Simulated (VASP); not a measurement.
# Cr (Pm-3m) in VASP: notebook, part 2 of 2

VASP 6.6.1. The steps go on from the part before.

### 3 Single point, PBE

This run uses another cell than the first one, of 13.57 Å³/atom, 1.019 times its volume.

The input, INCAR:

```
SYSTEM = Cr
PREC = Accurate ; ENCUT = 500
EDIFF = 1E-6 ; ISMEAR = -1
SIGMA = 0.06122561905347299 ; LREAL = .FALSE.
LASPH = .TRUE. ; NELM = 120
ALGO = Normal ; ISIF = 2
LWAVE = .FALSE. ; LCHARG = .FALSE.
GGA = PE ; NBANDS = 12
GGA_COMPAT = .FALSE.
```

The input, KPOINTS:

```
regular mesh
0
G
  46 46 46
  0 0 0
```

The input, POSCAR:

```
Cr
1.0
    2.3851089321      0.0000000000      0.0000000000
    0.0000000000      2.3851089321      0.0000000000
    0.0000000000      0.0000000000      2.3851089321
Cr
1
Direct
    0.0000000000      0.0000000000      0.0000000000
```

Potentials or basis: VASP PAW PBE potentials, release 64 (Cr_pv).

The run is started by

```console
$ cat potpaw_PBE.64/Cr_pv/POTCAR > POTCAR
$ mpirun -np 1 vasp_std > vasp.out
```

OUTCAR:

```text
SYSTEM = Cr
   PREC = Accurate
   ENCUT = 500
   EDIFF = 1E-6
   ISMEAR = -1
   LREAL = .FALSE.
   LASPH = .TRUE.
   NELM = 120
   ISIF = 2
   GGA = PE

 ion  position               nearest neighbor table
   1  0.000  0.000  0.000-

  LATTYP: Found a simple cubic cell.
 ALAT       =     2.3851089321

  Lattice vectors:

 A1 = (   2.3851089321,   0.0000000000,   0.0000000000)
 A2 = (   0.0000000000,   2.3851089321,   0.0000000000)
 A3 = (   0.0000000000,   0.0000000000,   2.3851089321)

Analysis of symmetry for initial positions (statically):
=====================================================================
 Subroutine PRICEL returns:
 Original cell was already a primitive cell.

 Routine SETGRP: Setting up the symmetry group for a
 simple cubic supercell.

 Subroutine GETGRP returns: Found 48 space group operations
[... 9 lines left out ...]

 Routine SETGRP: Setting up the symmetry group for a
 simple cubic supercell.

 Subroutine GETGRP returns: Found 48 space group operations
[... 11 lines left out ...]
                                     Primitive cell

  volume of cell :      13.5683

  direct lattice vectors                    reciprocal lattice vectors
     2.385108932  0.000000000  0.000000000     0.419268062  0.000000000  0.000000000
     0.000000000  2.385108932  0.000000000     0.000000000  0.419268062  0.000000000
     0.000000000  0.000000000  2.385108932     0.000000000  0.000000000  0.419268062

  length of vectors
     2.385108932  2.385108932  2.385108932     0.419268062  0.419268062  0.419268062

  position of ions in fractional coordinates (direct lattice)
     0.000000000  0.000000000  0.000000000

  ion indices of the primitive-cell ions
   primitive index   ion index
                 1           1

----------------------------------------------------------------------------------------

 KPOINTS: regular mesh

Automatic generation of k-mesh.
 Grid dimensions read from file:
 generate k-points for:   46   46   46

 Generating k-lattice:

  Cartesian coordinates                     Fractional coordinates (reciprocal lattice)
     0.009114523  0.000000000  0.000000000     0.021739130  0.000000000  0.000000000
     0.000000000  0.009114523  0.000000000     0.000000000  0.021739130  0.000000000
     0.000000000  0.000000000  0.009114523     0.000000000  0.000000000  0.021739130

  Length of vectors
     0.009114523  0.009114523  0.009114523

  Shift w.r.t. Gamma in fractional coordinates (k-lattice)
     0.000000000  0.000000000  0.000000000

 Subroutine IBZKPT returns following result:
 ===========================================

 Found   2600 irreducible k-points:

 Following reciprocal coordinates:
            Coordinates               Weight
  0.000000  0.000000  0.000000      1.000000
  0.021739  0.000000  0.000000      6.000000
  0.043478  0.000000  0.000000      6.000000
  0.065217  0.000000  0.000000      6.000000
  0.086957  0.000000  0.000000      6.000000
  0.108696  0.000000  0.000000      6.000000
[... 16 lines left out ...]
  0.478261  0.000000  0.000000      6.000000
  0.500000  0.000000  0.000000      3.000000
 [... further k-points ...]
   k-points           NKPTS =   2600   k-points in BZ     NKDIM =   2600   number of bands    NBANDS=     12
   number of dos      NEDOS =    301   number of ions     NIONS =      1
   total plane-waves  NPLWV =   5832
   dimension x,y,z NGX =    18 NGY =   18 NGZ =   18
   dimension x,y,z NGXF=    36 NGYF=   36 NGZF=   36
   ions per type =               1
   NGX,Y,Z   is equivalent  to a cutoff of  12.55, 12.55, 12.55 a.u.
   NGXF,Y,Z  is equivalent  to a cutoff of  25.09, 25.09, 25.09 a.u.
 SYSTEM =  Cr
   PREC   = accura    normal or accurate (medium, high low for compatibility)
   ISTART =      0    job   : 0-new  1-cont  2-samecut
   ICHARG =      2    charge: 1-file 2-atom 10-const
   ISPIN  =      1    spin polarized calculation?
   LNONCOLLINEAR =      F non collinear calculations
   LSORBIT =      F    spin-orbit coupling
   LASPH  =      T    aspherical Exc in radial PAW
   ENCUT  =  500.0 eV  36.75 Ry    6.06 a.u.   4.35  4.35  4.35*2*pi/ulx,y,z
   NELM   =    120;   NELMIN=  2; NELMDL= -5     # of ELM steps
   EDIFF  = 0.1E-05   stopping-criterion for ELM
   LREAL  =      F    real-space projection
   EDIFFG = 0.1E-04   stopping-criterion for IOM
   NSW    =      0    number of steps for IOM
   IBRION =     -1    ionic relax: 0-MD 1-quasi-New 2-CG
   NFREE  =      0    steps in history (QN), initial steepest desc. (CG)
   ISIF   =      2    stress and relaxation
   ISYM   =      2    0-nonsym 1-usesym 2-fastsym
   POTIM  = 0.5000    time-step for ionic-motion
   TEBEG  =    0.0;   TEEND  =   0.0 temperature during run
   PSTRESS=    0.0 pullay stress
   NELECT =      12.0000    total number of electrons
   NUPDOWN=      -1.0000    fix difference up-down
   EMIN   =  10.00;   EMAX   =-10.00  energy-range for DOS
   EFERMI =   0.00;   METHOD = LEGACY
   ISMEAR =    -1;   SIGMA  =   0.06  broadening in eV -4-tet -1-fermi 0-gaus
   EFERMI_NEDOS =   21; number of points for ismear=-14 and -15
   IALGO  =     38    algorithm
   IMIX   =      4    mixing-type and parameters
     AMIX     =   0.40;   BMIX     =  1.00
     AMIX_MAG =   1.60;   BMIX_MAG =  1.00
  volume/ion in A,a.u.               =      13.57        91.56
  Fermi-wavevector in a.u.,A,eV,Ry     =   1.571425  2.969563 33.597913  2.469377
  Thomas-Fermi vector in A             =   2.673011
   LORBIT       =      0    0 simple, 1 ext, 2 COOP (PROOUT), +10 PAW based schemes
   GGA     = PE    functional components
   LHFCALC =     F    Hartree Fock is set to
   AEXX    =    0.0000 exact exchange contribution
   IVDW    =     0    specifies the selected vdW correction
   LEPSILON=     F    determine dielectric tensor
   LRPA    =     F    only Hartree local field effects (RPA)
 non-spin polarized calculation
  energy-cutoff  :      500.00
  volume of cell :       13.57
 maximum number of plane-waves:       360
 NGX is ok and might be reduce to    18
   NGX =  9   NGY =  9   NGZ =  9

 number of electron      12.0000022 magnetization

 Free energy of the ion-electron system (eV)
  ---------------------------------------------------
  ext. energy  EPLUGINS =         0.00000000
  ---------------------------------------------------
  free energy    TOTEN  =        -8.48265627 eV

  energy without entropy =       -8.46418813  energy(sigma->0) =       -8.47342220

 E-fermi :   8.9237     XC(G=0): -12.6368

 val. band max:        8.9224955499   @ k =   0.3913   0.2609   0.2391
 cond. band min:       8.9240557489   @ k =   0.3478   0.2826   0.0870
 fundamental gap:      0.0015601990
 Fermi energy:         8.9237494417

 k-point     1 :       0.0000    0.0000    0.0000
  band No.  band energies     occupation
      1     -33.6799      2.00000
      2     -33.6799      2.00000
      3     -33.6799      2.00000
      4       1.7861      2.00000
      5       5.9758      2.00000
      6       5.9758      2.00000
      7      11.1926      0.00000
      8      11.1926      0.00000
      9      11.1926      0.00000
     10      16.3999      0.00000
     11      27.7941      0.00000
     12      27.7941      0.00000

 k-point     2 :       0.0217    0.0000    0.0000
  band No.  band energies     occupation
      1     -33.6842      2.00000
      2     -33.6796      2.00000
      3     -33.6796      2.00000
      4       1.8006      2.00000
      5       5.9788      2.00000
      6       5.9858      2.00000
      7      11.1829      0.00000
      8      11.1829      0.00000
      9      11.1933      0.00000
     10      16.3999      0.00000
     11      27.6271      0.00000
     12      27.8160      0.00000
[... 301 lines left out ...]
 k-point    23 :       0.4783    0.0000    0.0000
  band No.  band energies     occupation
      1     -34.5406      2.00000
      2     -33.6038      2.00000
      3     -33.6038      2.00000
      4       5.8870      2.00000
      5       6.6751      2.00000
      6       8.2299      1.99998
      7       9.4102      0.00071
      8       9.4102      0.00071
      9      11.3527      0.00000
     10      15.6934      0.00000
     11      16.4113      0.00000
     12      29.5046      0.00000

 k-point    24 :       0.5000    0.0000    0.0000
  band No.  band energies     occupation
      1     -34.5445      2.00000
      2     -33.6034      2.00000
      3     -33.6034      2.00000
      4       5.9187      2.00000
      5       6.6786      2.00000
      6       8.2365      1.99997
      7       9.4029      0.00080
      8       9.4029      0.00080
      9      11.3534      0.00000
     10      15.6523      0.00000
     11      16.4108      0.00000
     12      29.4906      0.00000

 [... further k-points ...]

------------------------ aborting loop because EDIFF is reached ----------------------------------------

  FORCE on cell =-STRESS in cart. coord.  units (eV):
  Direction    XX          YY          ZZ          XY          YZ          ZX
  --------------------------------------------------------------------------------------
  -------------------------------------------------------------------------------------
  Total       -0.8486739     -0.8486739     -0.8486739      0.0000000      0.0000000     -0.0000000
  in kB     -100.2136271   -100.2136271   -100.2136271      0.0000000      0.0000000     -0.0000000
  external PRESSURE =    -100.2136271 kB  Pullay stress =       0.0000000 kB

 VOLUME and BASIS-vectors are now :
 -----------------------------------------------------------------------------
  energy-cutoff  :      500.00
  volume of cell :       13.57
      direct lattice vectors                 reciprocal lattice vectors
     2.385108932  0.000000000  0.000000000     0.419268062  0.000000000  0.000000000
     0.000000000  2.385108932  0.000000000     0.000000000  0.419268062  0.000000000
     0.000000000  0.000000000  2.385108932     0.000000000  0.000000000  0.419268062

 POSITION                                       TOTAL-FORCE (eV/Angst)
 -----------------------------------------------------------------------------------
      0.00000      0.00000      0.00000         0.000000      0.000000      0.000000
 -----------------------------------------------------------------------------------
    total drift:                               -0.000000      0.000000      0.000000

  FREE ENERGIE OF THE ION-ELECTRON SYSTEM (eV)
  ---------------------------------------------------
  free  energy   TOTEN  =        -8.4826562674 eV

  energy  without entropy=       -8.4641881309  energy(sigma->0) =       -8.47342220
```

Run time: 2.4 min. Hardware: 1 thread of Intel Xeon Platinum 8488C (Sapphire Rapids), shared host; peak memory 0.46 GiB.

Results:

* Free energy: -8.4827 eV
* Pressure: -10.0 GPa
* Band gap on the k mesh: zero (band 6 reaches 9.92 eV, above the bottom of band 7 at 8.24 eV)

Levels at points of the mesh, in eV from the Fermi level:
| k point | band 2 | band 3 | band 4 | band 5 | band 6 | band 7 | band 8 | band 9 | band 10 | band 11 |
| --- | --- | --- | --- | --- | --- | --- | --- | --- | --- | --- |
| (0.00, 0.00, 0.00) | -42.60 | -42.60 | -7.14 | -2.95 | -2.95 | 2.27 | 2.27 | 2.27 | 7.48 | 18.87 |
| (0.50, 0.00, 0.00) | -42.53 | -42.53 | -3.01 | -2.25 | -0.69 | 0.48 | 0.48 | 2.43 | 6.73 | 7.49 |
| (0.50, 0.50, 0.00) | -43.34 | -42.46 | -4.17 | -1.61 | 0.86 | 0.86 | 3.43 | 5.84 | 5.84 | 7.47 |
| (0.50, 0.50, 0.50) | -43.23 | -43.23 | -2.68 | -2.68 | -2.68 | 3.53 | 3.53 | 7.47 | 11.08 | 13.24 |

Caveat: the run has no spin polarisation. Spin polarisation is off, so any magnetic state and its effect on volume and gap are missing.

### 4 Single point, PBE

This run uses another cell than the first one, of 12.03 Å³/atom, 0.904 times its volume.

The input, INCAR:

```
SYSTEM = Cr
ALGO     = Normal         ! electronic algorithm
EDIFF    = 1E-6           ! SCF threshold, eV
ENCUT    = 500            ! plane-wave cutoff, eV
GGA      = PE             ! functional
GGA_COMPAT= .False.      
ISIF     = 2              ! what is computed and relaxed
ISMEAR   = -1             ! smearing method
LASPH    = .True.         ! aspherical terms in the spheres
LCHARG   = .False.        ! write CHGCAR
LREAL    = .False.        ! projectors in reciprocal space
LWAVE    = .False.        ! write WAVECAR
NBANDS   = 12             ! bands
NELM     = 120            ! most SCF steps
PREC     = Accurate       ! precision mode
SIGMA    = 0.06122561905347299 ! smearing width, eV
```

The input, KPOINTS:

```
k-points
0
Gamma
  16 16 16
  0 0 0
```

The input, POSCAR:

```
Cr
1.0
    2.2914772414      0.0000000000      0.0000000000
    0.0000000000      2.2914772414      0.0000000000
    0.0000000000      0.0000000000      2.2914772414
Cr
1
Direct
    0.0000000000      0.0000000000      0.0000000000
```

The run is started by

```console
$ cat potpaw_PBE.64/Cr_pv/POTCAR > POTCAR
$ mpirun -np 1 vasp_std > vasp.out
```

It took 24 s on 1 thread of Intel Xeon 8259CL, shared host; peak memory 0.13 GiB.

It converged, with:

| Property | Result |
| --- | --- |
| Free energy | -8.4773 eV |
| Pressure | 13.7 GPa |
| Band gap on the k mesh | zero (band 6 reaches 11.62 eV, above the bottom of band 7 at 9.72 eV) |

Levels at points of the mesh, in eV from the Fermi level:
```
           k point  band 2  band 3  band 4  band 5  band 6  band 7  band 8  band 9  band 10  band 11
(0.00, 0.00, 0.00)  -42.42  -42.42   -7.55   -3.41   -3.41    2.70    2.70    2.70     7.59    20.42
(0.50, 0.00, 0.00)  -42.31  -42.31   -3.17   -2.59   -0.66    0.56    0.56    2.89     7.57     7.92
(0.50, 0.50, 0.00)  -43.47  -42.21   -4.93   -1.74    1.02    1.02    4.07    6.60     6.60     7.59
(0.50, 0.50, 0.50)  -43.30  -43.30   -3.18   -3.18   -3.18    4.19    4.19    7.59    11.25    15.02
```

Caveat: the run has no spin polarisation.

### 5 Single point, PBE

This run uses another cell than the first one, of 12.03 Å³/atom, 0.904 times its volume.

The input, INCAR:

```
PREC = Accurate
ENCUT = 500
EDIFF = 1E-6
ISMEAR = -1
SIGMA = 0.06122561905347299
LREAL = F
LASPH = T
NELM = 120
ALGO = Normal
ISIF = 2
LWAVE = F
LCHARG = F
GGA = PE
NBANDS = 12
GGA_COMPAT = F
```

The input, KPOINTS:

```
regular mesh
0
Gamma
  16 16 16
```

POSCAR is that of step 4.

The run is started by

```console
$ cat potpaw_PBE.64/Cr_pv/POTCAR > POTCAR
$ mpirun -np 1 vasp_std > vasp.out
```

Run time: 27 s. Hardware: 1 thread of Intel Xeon 8259CL, shared host; peak memory 0.13 GiB.

It converged, with:

- Free energy: -8.4773 eV
- Pressure: 13.7 GPa
- Band gap on the k mesh: zero (band 6 reaches 11.62 eV, above the bottom of band 7 at 9.72 eV)

Levels at points of the mesh, in eV from the Fermi level:
```tsv
k point	band 2	band 3	band 4	band 5	band 6	band 7	band 8	band 9	band 10	band 11
(0.00, 0.00, 0.00)	-42.42	-42.42	-7.55	-3.41	-3.41	2.70	2.70	2.70	7.59	20.42
(0.50, 0.00, 0.00)	-42.31	-42.31	-3.17	-2.59	-0.66	0.56	0.56	2.89	7.57	7.92
(0.50, 0.50, 0.00)	-43.47	-42.21	-4.93	-1.74	1.02	1.02	4.07	6.60	6.60	7.59
(0.50, 0.50, 0.50)	-43.30	-43.30	-3.18	-3.18	-3.18	4.19	4.19	7.59	11.25	15.02
```

Caveat: the run has no spin polarisation. Spin polarisation is off, so any magnetic state and its effect on volume and gap are missing.

### 6 Single point, PBE

This run uses another cell than the first one, of 12.29 Å³/atom, 0.923 times its volume.

The input, INCAR:

```
SYSTEM = Cr
  PREC = Accurate
  ENCUT = 500
  EDIFF = 1E-6
  ISMEAR = -1
  SIGMA = 0.06122561905347299
  LREAL = .False.
  LASPH = .True.
  NELM = 120
  ALGO = Normal
  ISIF = 2
  LWAVE = .False.
  LCHARG = .False.
  GGA = PE
  NBANDS = 12
  GGA_COMPAT = .False.
```

The input, KPOINTS:

```
Automatic mesh
0
Gamma
  16 16 16
  0 0 0
```

The input, POSCAR:

```
Cr
1.0
    2.3076149368      0.0000000000      0.0000000000
    0.0000000000      2.3076149368      0.0000000000
    0.0000000000      0.0000000000      2.3076149368
Cr
1
Direct
    0.0000000000      0.0000000000      0.0000000000
```

Potentials or basis: VASP PAW PBE potentials, release 64 (Cr_pv).

The run is started by

```console
$ cat potpaw_PBE.64/Cr_pv/POTCAR > POTCAR
$ mpirun -np 1 vasp_std > vasp.out
```

Wall time 26 s (1 thread of Intel Xeon 8259CL, shared host); peak memory 0.13 GiB.

It converged, with:

```yaml
Free_energy: -8.4954 eV
Pressure: 8.7 GPa
Band_gap_on_the_k_mesh: zero (band 6 reaches 11.31 eV, above the bottom of band 7 at 9.46 eV)
```

Levels at points of the mesh, in eV from the Fermi level:
```csv
k point,band 3,band 4,band 5,band 6,band 7,band 8,band 9,band 10
"(0.00, 0.00, 0.00)",-42.45,-7.48,-3.33,-3.33,2.62,2.62,2.62,7.57
"(0.50, 0.00, 0.00)",-42.35,-3.14,-2.52,-0.66,0.54,0.54,2.81,7.53
"(0.50, 0.50, 0.00)",-42.25,-4.79,-1.72,1.00,1.00,3.96,6.46,6.46
"(0.50, 0.50, 0.50)",-43.28,-3.08,-3.08,-3.08,4.07,4.07,7.57,11.22
```

Caveat: the run has no spin polarisation. Spin polarisation is off, so any magnetic state and its effect on volume and gap are missing.

### 7 Overview

| cell | k mesh | gap on the mesh (eV) | pressure (GPa) |
| --- | --- | --- | --- |
| a = 2.370 Å, 1 atom | 46 × 46 × 46 | none | -7.1 |
| a = 2.385 Å, 1 atom | 46 × 46 × 46 | none | -10.0 |
| a = 2.291 Å, 1 atom | 16 × 16 × 16 | none | 13.7 |
| a = 2.308 Å, 1 atom | 16 × 16 × 16 | none | 8.7 |

Alike in all rows: task single point; level PBE; potentials or basis VASP PAW PBE potentials, release 64 (Cr_pv); no spin polarisation; cutoff (eV) 500; smearing fermi-dirac 0.0612256 eV.

Caveats: the run has no spin polarisation.

Absolute energies hang on the potentials; compare differences alone.
